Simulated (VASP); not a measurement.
Input of a VASP 6.6.1 run:

Contents of INCAR:

```
SYSTEM = NbTe7
PREC = Accurate ; ENCUT = 500
EDIFF = 1E-6 ; ISMEAR = 0
SIGMA = 0.2 ; LREAL = .FALSE.
LASPH = .TRUE. ; NELM = 120
ALGO = Normal ; ISIF = 2
LWAVE = .FALSE. ; LCHARG = .FALSE.
GGA = PE ; NBANDS = 38
GGA_COMPAT = .FALSE.
```

Contents of KPOINTS:

```
Automatic mesh
0
G
  5 5 1
  0 0 0
```

The input POSCAR:

```
NbTe7
1.0
    3.9276637349      0.0000000000      0.0000000000
   -1.9638318675      3.4014565720      0.0000000000
    0.0000000000      0.0000000000     18.4753038633
Nb Te
1 7
Direct
    0.0000000000      0.0000000000      0.0000000000
    0.3333333333      0.6666666667      0.9058753805
    0.3333333333      0.6666666667      0.0941246195
    0.6666666667      0.3333333333      0.2689170489
    0.6666666667      0.3333333333      0.7310829511
    0.0000000000      0.0000000000      0.6212984705
    0.0000000000      0.0000000000      0.3787015295
    0.3333333333      0.6666666667      0.5000000000
```

Potentials or basis: VASP PAW PBE potentials, release 64 (Nb_sv, Te).

The run is started by

```sh
$ cat potpaw_PBE.64/Nb_sv/POTCAR potpaw_PBE.64/Te/POTCAR > POTCAR
$ mpirun -np 1 vasp_std > vasp.out
```

Problem. What does it give for the band gap on the k mesh?

Solution. Zero (an odd number of electrons rules out a gap without spin polarisation).

Problem. Predict the pressure.

Solution. -0.1 GPa.

Stress tensor (GPa, compression positive):
```
-0.17  0.00  0.00
 0.00 -0.17  0.00
 0.00  0.00 -0.03
```

Caveat: the k points lie up to 0.37 Å⁻¹ apart, too coarse for converged energies and pressures of a metal; spin-orbit coupling is left out, which moves the levels of the heavy elements; this functional lacks dispersion, which binds layers or chains, so the pressure and a relaxed spacing across them are unreliable; an odd number of electrons without spin polarisation forces a metal; a magnetic or distorted state may lie lower.

Cost: the PBE single point behind this (8 atoms in its input) took 99 s (wall time) on one MPI rank of Intel Xeon 8481C. The host was shared, so the time is rough.
